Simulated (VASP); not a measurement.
C, 12 atoms in the cell. The structure is hexagonal, space group P6_3/mmc (No. 194). The conventional cell has a = 2.492 Å, b = 2.492 Å, c = 11.882 Å, α = 90.00°, β = 90.00°, γ = 120.00°. Within 2.0 Å of C (site symmetry 3m) lie 4 C at 1.50 to 1.52 Å. C (site symmetry 3m) has 4 C at 1.48 to 1.52 Å within 2.0 Å. Within 2.0 Å of C (site symmetry 3m) lie 4 C at 1.48 to 1.52 Å. 

```yaml
Program: VASP 6.6.1
Task: single point
Functional: LDA
Potentials_or_basis: VASP PAW LDA potentials, release 64 (C_h)
Cutoff: 1300 eV
k_mesh: 12 × 12 × 2
Occupations: gaussian, width 0.05 eV
Spin: no spin polarisation
Dipole_correction: no
Further_INCAR_settings: ALGO = Normal; EDIFF = 1e-06; NBANDS = 36
```

Potentials or basis: VASP PAW LDA potentials, release 64 (C_h).

The run is started by

```sh
$ cat potpaw_LDA.64/C_h/POTCAR > POTCAR
$ mpirun -np 1 vasp_std > vasp.out
```

Hardware: 1 thread of Intel(R) Xeon(R) Platinum 8559C (Emerald Rapids) (shared host).

**Question.** How long does it take, and how much memory?

**Answer.** Run time: 5.7 min on 1 thread of Intel(R) Xeon(R) Platinum 8559C (Emerald Rapids), with other jobs on the host, peak memory 0.39 GiB. Counts: scf iterations 12, k points 38.
